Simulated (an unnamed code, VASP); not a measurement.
**Yb in VASP and in the unnamed code**

```
Yb
1.0
     0.00000    4.68181    4.68181
     4.68181    0.00000    4.68181
     4.68181    4.68181    0.00000
Yb
2
Cartesian
  1.1705 1.1705 1.1705
  8.1932 8.1932 8.1932
```

Alike in both runs: task single point; functional BLYP; k mesh 7 × 7 × 7; occupations fermi-dirac, width 0.1 eV; no spin polarisation.

|  | VASP | unnamed code |
| --- | --- | --- |
| version | VASP 6.6.1 | unnamed code |
| potentials or method | VASP PAW PBE potentials, release 64 (Yb) | plane waves (420 eV) with PAW, scalar-relativistic |
| plane-wave cutoff (eV) | 520 | 420 |
| valence electrons in the cell | 48 | 48 |

|  | VASP | unnamed code | unnamed code less VASP |
| --- | --- | --- | --- |
| pressure (GPa) | -0.1 | -0.1 | +0.09 |

VASP's potentials were made for PBE, not for BLYP.

Spin-orbit coupling is off throughout.
